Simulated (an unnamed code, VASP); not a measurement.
# Bi2Se3 in VASP and in the unnamed code

```
CELL_PARAMETERS angstrom
2.10547 1.21559 9.70184
-2.10547 1.21559 9.70184
0.00000 -2.43118 9.70184
ATOMIC_POSITIONS crystal
Bi 0.40080 0.40080 0.40080
Bi 0.59920 0.59920 0.59920
Se 0.00000 0.00000 0.00000
Se 0.21170 0.21170 0.21170
Se 0.78830 0.78830 0.78830
```

Alike in both runs: task single point; functional PBE; dispersion D3(BJ); k mesh 5 × 5 × 5; no spin polarisation.

|  | VASP | unnamed code |
| --- | --- | --- |
| version | VASP 6.6.1 | unnamed code |
| potentials or method | VASP PAW PBE potentials, release 64 (Bi_d, Se), cutoff 520 eV | plane waves |
| occupations | gaussian, width 0.01 eV | fixed |
| valence electrons in the cell | 48 | 78 |

|  | VASP | unnamed code | unnamed code less VASP |
| --- | --- | --- | --- |
| pressure (GPa) | -2.6 | -2.6 | 0.00 |

VASP's potentials hold 48 valence electrons a cell and the unnamed code's 78, so a difference there can come from the potentials and not from the codes. The unnamed code's warnings: stress scf threshold loose.

Neither program's run includes spin-orbit coupling.
